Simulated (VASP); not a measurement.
Runs of VASP 6.6.1 on BP. The structure is that of space group F-43m (No. 216), or close to it. The cells are those of the table. 

| level | cell | k mesh | smearing | grid for exact exchange (PRECFOCK) | screening parameter | gap on the mesh (eV) | pressure (GPa) | largest force (eV/Å) |
| --- | --- | --- | --- | --- | --- | --- | --- | --- |
| r2SCAN | a = 3.209, b = 3.209, c = 3.116 Å, angles 61.0, 61.0, 61.9°, 2 atoms | 10 × 10 × 10 | gaussian 0.01 eV | - | - | 0.81 | -0.1 | 0.01 |
| r2SCAN | a = 3.208 Å, angles 60.0°, 2 atoms | 10 × 10 × 10 | gaussian 0.01 eV | - | - | 1.45 | (a) | - |
| r2SCAN | a = 3.364 Å, angles 60.0°, 2 atoms | 10 × 10 × 10 | gaussian 0.01 eV | - | - | 1.62 | -18.8 | - |
| PBE | a = 3.364 Å, angles 60.0°, 2 atoms | 10 × 10 × 10 | fermi-dirac 0.02 eV | - | - | 1.42 | -16.9 | - |
| PBE | a = 3.209, b = 3.209, c = 3.116 Å, angles 61.0, 61.0, 61.9°, 2 atoms | 10 × 10 × 10 | fermi-dirac 0.02 eV | - | - | 0.63 | (c) | 0.04 |
| PBE | a = 3.364 Å, angles 60.0°, 2 atoms | 6 × 6 × 6 | gaussian 0.01 eV | - | - | 1.52 | -16.9 | - |
| HSE06 | a = 3.208 Å, angles 60.0°, 2 atoms | 6 × 6 × 6 | gaussian 0.01 eV | Normal | 0.2079 1/Å | (d) | -1.9 | - |
| PBE | a = 3.209, b = 3.209, c = 3.116 Å, angles 61.0, 61.0, 61.9°, 2 atoms | 6 × 6 × 6 | gaussian 0.01 eV | - | - | 0.63 | (b) | 0.03 |

Alike in all rows: task single point; potentials or basis VASP PAW PBE potentials, release 64 (B, P); no spin polarisation; cutoff (eV) 520.

Problem. Fill in the values left out.

Solution. (a) -0.5; (b) 1.6; (c) 1.5; (d) 2.06.

Caveats: the PAW data sets were made with another functional, which shifts forces and pressure a little (some runs).

A k mesh can miss the band edges.

Wall times with 2 atoms in the input: PBE single point (4 runs), 7.4 to 22 s each; r2SCAN single point (3 runs), 28 s to 1.8 min each; HSE06 single point, 3.5 min. They ran on one MPI rank of AMD EPYC 9R45 (Zen 5) or Intel Xeon Platinum 8259CL (Skylake/Cascade Lake). Launch command: `mpirun -np 1 vasp_std > vasp.out`. Each time covers all that its run computed. The hosts were shared with other jobs, which can slow a run.
